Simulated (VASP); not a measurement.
A run of VASP 6.6.1 is set up as follows.

Contents of INCAR:

```
SYSTEM = BAs
PREC = Accurate
ENCUT = 500
EDIFF = 1E-6
ISMEAR = 0
SIGMA = 0.01
LREAL = .False.
LASPH = .True.
NELM = 120
ALGO = Normal
ISIF = 2
LWAVE = .False.
LCHARG = .False.
GGA = PS
NBANDS = 11
GGA_COMPAT = .False.
```

KPOINTS

```
Automatic mesh
0
Gamma
  4 4 4
  0 0 0
```

File POSCAR:

```
BAs
1.0
    0.0157391921      2.3757699105      2.3600307184
    2.3757699105      0.0157391921      2.3600307184
    2.3915091027      2.3915091027      0.0000000001
B As
1 1
Direct
    0.0006691466      0.0006691466     -0.0006691466
    0.2493308534      0.2493308534      0.2506691466
```

Potentials or basis: VASP PAW PBE potentials, release 64 (B, As).

Run with:

```sh
$ cat potpaw_PBE.64/B/POTCAR potpaw_PBE.64/As/POTCAR > POTCAR
$ mpirun -np 1 vasp_std > vasp.out
```

Q: What does it give for the band gap on the k mesh?

A: 1.04 eV, indirect (least direct gap 3.12 eV).

Q: What does it give for the largest force?

A: 0.003 eV/Å.

Forces in eV/Å, atoms in the order of the input:
```
B    0.000  0.000 -0.003
As   0.000  0.000  0.003
```

Caveat: the k points lie up to 0.58 Å⁻¹ apart; the PAW data sets were made with another functional, which shifts forces and pressure a little. A k mesh can miss the band edges.

Run time: the PBEsol single point behind this (2 atoms in its input) needed 7.7 s of wall time on one MPI rank of Intel Xeon 8259CL. The host was shared, so the time is rough.
